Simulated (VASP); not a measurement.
# YTl4P (P6/mmm) in VASP: notebook

YTl4P is run at these levels: PBE; tasks: single point.

All numbers are computed with VASP 6.6.1; they aren't measurements. Logs are shortened: lines on timing, memory, paths and dates and some standing lists are left out, and cuts for length are marked.

## (1) The cell of the first run

The structure is hexagonal, space group P6/mmm (No. 191). Conventional cell: a = 5.809 Å, b = 5.809 Å, c = 5.839 Å, α = 90.00°, β = 90.00°, γ = 120.00°. Y (site symmetry 6/mmm) has 2 P at 2.92 Å and 12 Tl at 3.66 Å within 3.8 Å. Within 3.8 Å of Tl (site symmetry 3m) lie 5 Tl at 2.89 to 3.35 Å and 3 P at 3.65 Å and 3 Y at 3.66 Å. Within 3.8 Å of P (site symmetry 6/mmm) lie 2 Y at 2.92 Å and 12 Tl at 3.65 Å.

The cell was generated, and may not be a known phase.

## (2) Single point, PBE

Input file INCAR:

```
PREC = Accurate ; ENCUT = 500
EDIFF = 1E-6 ; ISMEAR = 0
SIGMA = 0.2 ; LREAL = False
LASPH = True ; NELM = 120
ALGO = Normal ; ISIF = 2
LWAVE = False ; LCHARG = True
GGA = PE ; LELF = True
LVHAR = True ; NBANDS = 43
GGA_COMPAT = False
```

Input file KPOINTS:

```
regular mesh
0
Gamma
  3 3 3
```

Input file POSCAR:

```
YTl4P
1.0
    5.8091280227      0.0000000028      0.0000000000
   -2.9045640138      5.0308524401      0.0000000000
    0.0000000000      0.0000000000      5.8390462892
Y Tl P
1 4 1
Direct
    0.0000000000      0.0000000000      0.5000000000
    0.3333333333      0.6666666667      0.7526306637
    0.6666666667      0.3333333333      0.7526306637
    0.6666666667      0.3333333333      0.2473693363
    0.3333333333      0.6666666667      0.2473693363
    0.0000000000      0.0000000000      0.0000000000
```

Potentials or basis: VASP PAW PBE potentials, release 64 (Y_sv, Tl_d, P).

Command:

```sh
$ cat potpaw_PBE.64/Y_sv/POTCAR potpaw_PBE.64/Tl_d/POTCAR potpaw_PBE.64/P/POTCAR > POTCAR
$ mpirun -np 1 vasp_std > vasp.out
```

OUTCAR:

```text
PREC = Accurate
   ENCUT = 500
   EDIFF = 1E-6
   ISMEAR = 0
   LREAL = False
   LASPH = True
   NELM = 120
   ISIF = 2
   GGA = PE

 ion  position               nearest neighbor table
   1  0.000  0.000  0.500-   6 2.92   6 2.92   4 3.66   5 3.66   2 3.66   3 3.66   3 3.66   4 3.66
                             2 3.66   5 3.66   3 3.66   4 3.66   2 3.66   5 3.66
   2  0.333  0.667  0.753-   5 2.89   5 2.95   3 3.35   3 3.35   3 3.35   1 3.66   1 3.66   1 3.66

   3  0.667  0.333  0.753-   4 2.89   4 2.95   2 3.35   2 3.35   2 3.35   1 3.66   1 3.66   1 3.66

   4  0.667  0.333  0.247-   3 2.89   3 2.95   5 3.35   5 3.35   5 3.35   1 3.66   1 3.66   1 3.66

   5  0.333  0.667  0.247-   2 2.89   2 2.95   4 3.35   4 3.35   4 3.35   1 3.66   1 3.66   1 3.66

   6  0.000  0.000  0.000-   1 2.92   1 2.92

  LATTYP: Found a hexagonal cell.
 ALAT       =     5.8091280227
 C/A-ratio  =     1.0051502164

  Lattice vectors:

 A1 = (   5.8091280227,   0.0000000028,   0.0000000000)
 A2 = (  -2.9045640138,   5.0308524401,   0.0000000000)
 A3 = (   0.0000000000,   0.0000000000,   5.8390462892)

Analysis of symmetry for initial positions (statically):
=====================================================================
 Subroutine PRICEL returns:
 Original cell was already a primitive cell.

 Routine SETGRP: Setting up the symmetry group for a
 hexagonal supercell.

 Subroutine GETGRP returns: Found 24 space group operations
 (whereof 24 operations were pure point group operations)
 out of a pool of 24 trial point group operations.

The static configuration has the point symmetry D_6h.

Analysis of symmetry for dynamics (positions and initial velocities):
=====================================================================
 Subroutine PRICEL returns:
 Original cell was already a primitive cell.

 Routine SETGRP: Setting up the symmetry group for a
 hexagonal supercell.

 Subroutine GETGRP returns: Found 24 space group operations
 (whereof 24 operations were pure point group operations)
 out of a pool of 24 trial point group operations.

The dynamic configuration has the point symmetry D_6h.

 Subroutine INISYM returns: Found 24 space group operations
 (whereof 24 operations are pure point group operations),
 and found     1 'primitive' translations

----------------------------------------------------------------------------------------

                                     Primitive cell

  volume of cell :     170.6453

  direct lattice vectors                    reciprocal lattice vectors
     5.809128023  0.000000003  0.000000000     0.172142875  0.099386735  0.000000000
    -2.904564014  5.030852440  0.000000000    -0.000000000  0.198773471  0.000000000
     0.000000000  0.000000000  5.839046289     0.000000000  0.000000000  0.171260845

  length of vectors
     5.809128023  5.809128023  5.839046289     0.198773471  0.198773471  0.171260845

  position of ions in fractional coordinates (direct lattice)
     0.000000000  0.000000000  0.500000000
     0.333333333  0.666666667  0.752630664
     0.666666667  0.333333333  0.752630664
     0.666666667  0.333333333  0.247369336
     0.333333333  0.666666667  0.247369336
     0.000000000  0.000000000  0.000000000

  ion indices of the primitive-cell ions
   primitive index   ion index
                 1           1
                 2           2
                 3           3
                 4           4
                 5           5
                 6           6

----------------------------------------------------------------------------------------

 KPOINTS: regular mesh

Automatic generation of k-mesh.
 Grid dimensions read from file:
 generate k-points for:    3    3    3

 Generating k-lattice:

  Cartesian coordinates                     Fractional coordinates (reciprocal lattice)
     0.057380958  0.033128912  0.000000000     0.333333333 -0.000000000  0.000000000
    -0.000000000  0.066257824  0.000000000     0.000000000  0.333333333  0.000000000
     0.000000000  0.000000000  0.057086948     0.000000000  0.000000000  0.333333333

  Length of vectors
     0.066257824  0.066257824  0.057086948

  Shift w.r.t. Gamma in fractional coordinates (k-lattice)
     0.000000000  0.000000000  0.000000000

 Subroutine IBZKPT returns following result:
 ===========================================

 Found      6 irreducible k-points:

 Following reciprocal coordinates:
            Coordinates               Weight
  0.000000  0.000000  0.000000      1.000000
  0.333333  0.000000  0.000000      6.000000
  0.333333  0.333333  0.000000      2.000000
  0.000000  0.000000  0.333333      2.000000
  0.333333  0.000000  0.333333     12.000000
  0.333333  0.333333  0.333333      4.000000
   k-points           NKPTS =      6   k-points in BZ     NKDIM =      6   number of bands    NBANDS=     43
   number of dos      NEDOS =    301   number of ions     NIONS =      6
   total plane-waves  NPLWV =  84672
   dimension x,y,z NGX =    42 NGY =   42 NGZ =   48
   dimension x,y,z NGXF=    84 NGYF=   84 NGZF=   96
   ions per type =               1   4   1
   NGX,Y,Z   is equivalent  to a cutoff of  12.02, 12.02, 13.67 a.u.
   NGXF,Y,Z  is equivalent  to a cutoff of  24.04, 24.04, 27.33 a.u.
 SYSTEM =  unknown system
   PREC   = accura    normal or accurate (medium, high low for compatibility)
   ISTART =      0    job   : 0-new  1-cont  2-samecut
   ICHARG =      2    charge: 1-file 2-atom 10-const
   ISPIN  =      1    spin polarized calculation?
   LNONCOLLINEAR =      F non collinear calculations
   LSORBIT =      F    spin-orbit coupling
   LASPH  =      T    aspherical Exc in radial PAW
   ENCUT  =  500.0 eV  36.75 Ry    6.06 a.u.  10.59 10.59 10.65*2*pi/ulx,y,z
   NELM   =    120;   NELMIN=  2; NELMDL= -5     # of ELM steps
   EDIFF  = 0.1E-05   stopping-criterion for ELM
   LREAL  =      F    real-space projection
   EDIFFG = 0.1E-04   stopping-criterion for IOM
   NSW    =      0    number of steps for IOM
   IBRION =     -1    ionic relax: 0-MD 1-quasi-New 2-CG
   NFREE  =      0    steps in history (QN), initial steepest desc. (CG)
   ISIF   =      2    stress and relaxation
   ISYM   =      2    0-nonsym 1-usesym 2-fastsym
   POTIM  = 0.5000    time-step for ionic-motion
   TEBEG  =    0.0;   TEEND  =   0.0 temperature during run
   PSTRESS=    0.0 pullay stress
   NELECT =      68.0000    total number of electrons
   NUPDOWN=      -1.0000    fix difference up-down
   EMIN   =  10.00;   EMAX   =-10.00  energy-range for DOS
   EFERMI =   0.00;   METHOD = LEGACY
   ISMEAR =     0;   SIGMA  =   0.20  broadening in eV -4-tet -1-fermi 0-gaus
   EFERMI_NEDOS =   21; number of points for ismear=-14 and -15
   IALGO  =     38    algorithm
   IMIX   =      4    mixing-type and parameters
     AMIX     =   0.40;   BMIX     =  1.00
     AMIX_MAG =   1.60;   BMIX_MAG =  1.00
  volume/ion in A,a.u.               =      28.44       191.93
  Fermi-wavevector in a.u.,A,eV,Ry     =   1.204702  2.276557 19.746231  1.451307
  Thomas-Fermi vector in A             =   2.340420
   LORBIT       =      0    0 simple, 1 ext, 2 COOP (PROOUT), +10 PAW based schemes
   GGA     = PE    functional components
   LHFCALC =     F    Hartree Fock is set to
   AEXX    =    0.0000 exact exchange contribution
   IVDW    =     0    specifies the selected vdW correction
   LEPSILON=     F    determine dielectric tensor
   LRPA    =     F    only Hartree local field effects (RPA)
 non-spin polarized calculation
 Gauss-broadening in eV      SIGMA  =   0.20
  energy-cutoff  :      500.00
  volume of cell :      170.65
 maximum number of plane-waves:      4359
 NGX is ok and might be reduce to    42

 number of electron      68.0000021 magnetization

 Free energy of the ion-electron system (eV)
  ---------------------------------------------------
  ext. energy  EPLUGINS =         0.00000000
  ---------------------------------------------------
  free energy    TOTEN  =       -20.70173880 eV

  energy without entropy =      -20.60456900  energy(sigma->0) =      -20.65315390

 E-fermi :   5.6519     XC(G=0):  -9.8857

 val. band max:        5.6231006332   @ k =   0.3333   0.0000   0.0000
 cond. band min:       5.6678846883   @ k =   0.3333   0.0000   0.3333
 fundamental gap:      0.0447840550
 Fermi energy:         5.6519273634

 k-point     1 :       0.0000    0.0000    0.0000
  band No.  band energies     occupation
      1     -38.0030      2.00000
      2     -18.0282      2.00000
      3     -18.0282      2.00000
      4     -17.7985      2.00000
      5      -6.8961      2.00000
      6      -6.7928      2.00000
[... 35 lines left out ...]
     42       8.5566      0.00000
     43       8.5589      0.00000

 k-point     2 :       0.3333    0.0000    0.0000
  band No.  band energies     occupation
      1     -38.0030      2.00000
      2     -18.0298      2.00000
      3     -18.0284      2.00000
      4     -17.7982      2.00000
      5      -6.8749      2.00000
      6      -6.8157      2.00000
[... 35 lines left out ...]
     42       9.3468      0.00000
     43       9.3489      0.00000

 k-point     3 :       0.3333    0.3333    0.0000
  band No.  band energies     occupation
      1     -38.0030      2.00000
      2     -18.0296      2.00000
      3     -18.0296      2.00000
      4     -17.7981      2.00000
      5      -6.8457      2.00000
      6      -6.8457      2.00000
[... 35 lines left out ...]
     42       8.7309      0.00000
     43       9.2189      0.00000

 k-point     4 :       0.0000    0.0000    0.3333
  band No.  band energies     occupation
      1     -38.0030      2.00000
      2     -18.0281      2.00000
      3     -18.0281      2.00000
      4     -17.8024      2.00000
      5      -6.5215      2.00000
      6      -6.3741      2.00000
[... 35 lines left out ...]
     42       8.9931      0.00000
     43       9.5323      0.00000

 k-point     5 :       0.3333    0.0000    0.3333
  band No.  band energies     occupation
      1     -38.0029      2.00000
      2     -18.0297      2.00000
      3     -18.0284      2.00000
      4     -17.8021      2.00000
      5      -6.4935      2.00000
      6      -6.4114      2.00000
[... 35 lines left out ...]
     42       9.1723      0.00000
     43       9.8846      0.00000

 k-point     6 :       0.3333    0.3333    0.3333
  band No.  band energies     occupation
      1     -38.0029      2.00000
      2     -18.0295      2.00000
      3     -18.0295      2.00000
      4     -17.8019      2.00000
      5      -6.4542      2.00000
      6      -6.4542      2.00000
[... 35 lines left out ...]
     42       9.6307      0.00000
     43       9.6307      0.00000

------------------------ aborting loop because EDIFF is reached ----------------------------------------

  FORCE on cell =-STRESS in cart. coord.  units (eV):
  Direction    XX          YY          ZZ          XY          YZ          ZX
  --------------------------------------------------------------------------------------
  -------------------------------------------------------------------------------------
  Total       -0.2968209     -0.2968209     -0.2181143      0.0000000      0.0000000      0.0000000
  in kB       -2.7868311     -2.7868311     -2.0478603      0.0000000      0.0000000      0.0000000
  external PRESSURE =      -2.5405075 kB  Pullay stress =       0.0000000 kB

 VOLUME and BASIS-vectors are now :
 -----------------------------------------------------------------------------
  energy-cutoff  :      500.00
  volume of cell :      170.65
      direct lattice vectors                 reciprocal lattice vectors
     5.809128023  0.000000003  0.000000000     0.172142875  0.099386735  0.000000000
    -2.904564014  5.030852440  0.000000000    -0.000000000  0.198773471  0.000000000
     0.000000000  0.000000000  5.839046289     0.000000000  0.000000000  0.171260845

 POSITION                                       TOTAL-FORCE (eV/Angst)
 -----------------------------------------------------------------------------------
      0.00000      0.00000      2.91952        -0.000000     -0.000000     -0.000000
     -0.00000      3.35390      4.39465         0.000000     -0.000000     -0.012547
      2.90456      1.67695      4.39465        -0.000000      0.000000     -0.012547
      2.90456      1.67695      1.44440         0.000000      0.000000      0.012547
     -0.00000      3.35390      1.44440         0.000000     -0.000000      0.012547
      0.00000      0.00000      0.00000        -0.000000     -0.000000     -0.000000
 -----------------------------------------------------------------------------------
    total drift:                               -0.000000      0.000000      0.000000

  FREE ENERGIE OF THE ION-ELECTRON SYSTEM (eV)
  ---------------------------------------------------
  free  energy   TOTEN  =       -20.7017388031 eV

  energy  without entropy=      -20.6045690001  energy(sigma->0) =      -20.65315390
```

Wall time 1.7 min (1 thread of Intel Xeon 8259CL, shared host); peak memory 0.3 GiB.

Results:

- Free energy: -20.7017 eV
- Pressure: -0.3 GPa
- Largest force: 0.013 eV/Å
- Band gap on the k mesh: zero (bands 34 and 35 overlap by 1.10 eV)

Forces on the atoms (eV/Å):
```
Y    0.000  0.000  0.000
Tl   0.000  0.000 -0.013
Tl   0.000  0.000 -0.013
Tl   0.000  0.000  0.013
Tl   0.000  0.000  0.013
P    0.000  0.000  0.000
```

Caveat: the k points lie up to 0.42 Å⁻¹ apart, too coarse for converged energies and pressures of a metal; spin-orbit coupling is left out, which moves the levels of the heavy elements.

## (3) Single point, PBE

This run uses another cell than the first one, of 29.17 Å³/atom.

Input file INCAR:

```
PREC = Accurate
ENCUT = 500
EDIFF = 1E-6
ISMEAR = 0
SIGMA = 0.2
LREAL = False
LASPH = True
NELM = 120
ALGO = Normal
ISIF = 2
LWAVE = False
LCHARG = False
GGA = PE
NBANDS = 43
GGA_COMPAT = False
```

KPOINTS is that of step 2.

Input file POSCAR:

```
YTl4P
1.0
    5.8759833237      0.0000000029      0.0000000000
   -2.9379916644      5.0887508291      0.0000000000
    0.0000000000      0.0000000000      5.8526280585
Y Tl P
1 4 1
Direct
    0.0000000000      0.0000000000      0.5000000000
    0.3333333333      0.6666666667      0.5000000000
    0.6666666667      0.3333333333      0.5000000000
    0.3333333333      0.6666666667      0.0000000000
    0.6666666667      0.3333333333      0.0000000000
    0.0000000000      0.0000000000      0.0000000000
```

Potentials or basis: VASP PAW PBE potentials, release 64 (Y_sv, Tl_d, P).

Command:

```sh
$ cat potpaw_PBE.64/Y_sv/POTCAR potpaw_PBE.64/Tl_d/POTCAR potpaw_PBE.64/P/POTCAR > POTCAR
$ mpirun -np 1 vasp_std > vasp.out
```

Wall time 1.8 min (1 thread of Intel Xeon 8259CL, shared host); peak memory 0.35 GiB.

It converged, with:

| Quantity | Value |
| --- | --- |
| Free energy | -20.8917 eV |
| Pressure | 0.0 GPa |
| Band gap on the k mesh | zero (bands 34 and 35 overlap by 1.34 eV) |

Stress tensor (GPa, compression positive):
```
-0.09  0.00  0.00
 0.00 -0.09  0.00
 0.00  0.00  0.07
```

Levels at points of the mesh, in eV from the Fermi level:
```tsv
k point	band 30	band 31	band 32	band 33	band 34	band 35	band 36	band 37	band 38	band 39
(0.00, 0.00, 0.00)	-1.83	-1.83	-1.47	-1.47	-1.27	-0.02	0.68	1.38	1.38	1.47
```

Caveat: the k points lie up to 0.41 Å⁻¹ apart, too coarse for converged energies and pressures of a metal; spin-orbit coupling is left out, which moves the levels of the heavy elements.

The gap in the log of VASP goes by the Fermi energy; the results here count the filled bands.